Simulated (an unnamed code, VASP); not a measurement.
# InSb in VASP and in the unnamed code

Contents of INCAR:

```
SYSTEM = InSb
PREC = Accurate ; ENCUT = 520
EDIFF = 1E-6 ; ISMEAR = 0
SIGMA = 0.15 ; LREAL = .False.
LASPH = .True. ; NELM = 60
ALGO = Normal ; ISIF = 2
LWAVE = .False. ; LCHARG = .False.
GGA = PS ; NBANDS = 16
```

File KPOINTS:

```
regular mesh
0
Gamma
  12 12 12
  0 0 0
```

POSCAR

```
InSb
1.0
    3.2365042000      0.0000000000      0.0000000000
    0.0000000000      3.2365042000      0.0000000000
    0.0000000000      0.0000000000      3.8076520000
In Sb
1 1
Direct
    0.0000000000      0.0000000000      0.0000000000
    0.5000000000      0.5000000000      0.5000000000
```

Input for the unnamed code:

```yaml
crystal:
  lattice:
    - [3.2365042, 0.0, 0.0]
    - [0.0, 3.2365042, 0.0]
    - [0.0, 0.0, 3.807652]
  atoms:
    - { symbol: In, position: [0.0, 0.0, 0.0] }
    - { symbol: Sb, position: [0.5, 0.5, 0.5] }
basis:
  ecutwfc: 420
kpoints:
  mp_grid: { grid: [12, 12, 12] }
hamiltonian:
  xc: pbesol
scf:
  occupations: { method: gaussian, width: 0.15 }
output:
  forces: true
  stress: true
  eigenvalues: true
```

Change from the starting cell: strain -0.1500 x Voigt [1, 1, 0, 0, 0, 0], atoms carried along.

Alike in both runs: task single point; functional PBEsol; k mesh 12 × 12 × 12; occupations gaussian, width 0.15 eV; no spin polarisation.

```csv
,VASP,unnamed code
version,VASP 6.6.1,unnamed code
potentials or method,"VASP PAW PBE potentials, release 64 (In_d, Sb)","scalar-relativistic, plane waves, PAW"
plane-wave cutoff (eV),520,420
valence electrons in the cell,18,28
```

|  | VASP | unnamed code | unnamed code less VASP |
| --- | --- | --- | --- |
| gap on the k mesh at the Fermi level (eV) | none | none | - |
| pressure (GPa) | 28.5 | 28.3 | -0.26 |
| traceless stress, the component that is largest in VASP (GPa) | -2.79 | -2.76 | +0.035 |

VASP's potentials were made for PBE, not for PBEsol. A gap of «none» marks a metal or a gap that the smearing closes. Both programs put the cell under a high pressure, so it lies far from rest at this level. The functional is the same, so the differences come from potentials, cutoffs and numerics. VASP's potentials hold 18 valence electrons a cell and the unnamed code's 28, so a difference there can come from the potentials and not from the codes.

Neither program's run includes spin-orbit coupling.
